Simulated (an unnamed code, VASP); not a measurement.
One calculation of MnF2, two programs

File INCAR:

```
SYSTEM = MnF2
PREC     = Accurate       ! precision mode
ENCUT    = 600            ! plane-wave cutoff, eV
EDIFF    = 1E-6           ! SCF threshold, eV
ISMEAR   = 0              ! smearing method
SIGMA    = 0.05           ! smearing width, eV
LREAL    = .False.        ! projectors in reciprocal space
LASPH    = .True.         ! aspherical terms in the spheres
NELM     = 200            ! most SCF steps
ALGO     = Normal         ! electronic algorithm
ISIF     = 2              ! what is computed and relaxed
LWAVE    = .False.        ! write WAVECAR
LCHARG   = .False.        ! write CHGCAR
ISPIN    = 2              ! spin polarisation
MAGMOM   = 4.73 0 0       ! initial moments
LORBIT   = 11             ! projections on sites
LMAXMIX  = 4              ! l up to which the mixer works
LDAU     = .True.         ! DFT+U
LDAUTYPE = 2            
LDAUL    = 2 -1           ! shell
LDAUU    = 3.9 0          ! U, eV
LDAUJ    = 0 0          
LDAUPRINT= 1            
GGA      = PE             ! functional
NBANDS   = 24             ! bands
GGA_COMPAT= .False.
```

KPOINTS

```
Automatic mesh
0
Gamma
  8 8 6
  0 0 0
```

The input POSCAR:

```
MnF2
1.0
    3.3743128661      0.0000000000      0.0000000000
   -1.6871564330      2.9222406624      0.0000000000
    0.0000000000      0.0000000000      4.9576215098
Mn F
1 2
Direct
    0.0000000000      0.0000000000      0.0403419260
    0.3333333333      0.6666666667      0.1942625801
    0.6666666667      0.3333333333      0.8057374199
```

Input for the unnamed code:

```yaml
crystal:
  lattice:
    - [3.3743128661, 0.0, 0.0]
    - [-1.687156433, 2.9222406624, 0.0]
    - [0.0, 0.0, 4.9576215098]
  atoms:
    - { symbol: Mn, position: [0.0, 0.0, 0.040341926], spin: 4.73 }
    - { symbol: F, position: [0.3333333333, 0.6666666667, 0.1942625801] }
    - { symbol: F, position: [0.6666666667, 0.3333333333, 0.8057374199] }
basis:
  ecutwfc: 420
  ecutrho_ratio: 4
kpoints:
  mp_grid: { grid: [8, 8, 6] }
hamiltonian:
  xc: pbe
  hubbard: { sites: [{ species: Mn, l: d, u_eff: 3.9 }] }
scf:
  occupations: { method: gaussian, width: 0.05 }
  lower_state_search: "off"
output:
  forces: true
  stress: true
  eigenvalues: true
  populations: true
  hubbard: { sites: [{ species: Mn, l: d }] }
  write_density: true
  write_potential: true
  elf: true
  volumetric_format: npy
magnetization:
  spin_polarized: true
checkpoint:
  read: start.run
  write: ck
  compress: false
  write_wavefunctions: false
  write_every: 100000
```

Alike in both runs: task single point; functional PBE; k mesh 8 × 8 × 6; occupations gaussian, width 0.05 eV; collinear spin; Hubbard terms Mn d U = 3.9 eV.

|  | VASP | unnamed code |
| --- | --- | --- |
| version | VASP 6.6.1 | unnamed code |
| potentials or method | VASP PAW PBE potentials, release 64 (Mn_pv, F), cutoff 600 eV | scalar-relativistic, plane waves, PAW |
| valence electrons in the cell | 27 | 29 |

```csv
,VASP,unnamed code,unnamed code less VASP
gap on the k mesh at the Fermi level (eV),3.02,3.10,+0.072
least direct gap on the mesh (eV),3.04,3.11,+0.073
pressure (GPa),-0.3,0.4,+0.72
"traceless stress, the component that is largest in VASP (GPa)",-1.54,-1.66,-0.125
rms of the force components (eV/Å),0.561,0.547,-0.0137
net moment per atom (μB),1.67,1.67,0.000
size of the moment on the site where the two differ most (μB),4.68,4.22,-0.465
```

Site moments also hang on the region over which each program counts them. The programs project onto different local orbitals, so the same U acts differently, and such runs can settle in different states. Atom by atom the forces differ by 0.020 eV/Å (rms over components). VASP's potentials hold 27 valence electrons a cell and the unnamed code's 29, so a difference there can come from the potentials and not from the codes.

Run times:

|  | unnamed code | VASP |
| --- | --- | --- |
| wall time | 8.6 s | not given |
| run on | 2 threads | 1 core |
| processor | Arm Neoverse V1 | AMD EPYC 9R45 (Zen 5) |
| launch command | `dft run input.yaml --threads 2 --pin off --max-ram 2662MiB --backend cpu --events-out ev --progress --plain --runs-dir out` | `mpirun -np 1 vasp_std > vasp.out` |

Each run was timed once on a host shared with other jobs, which can slow it. A run may also have computed things that aren't shown. The unnamed code was a development build.
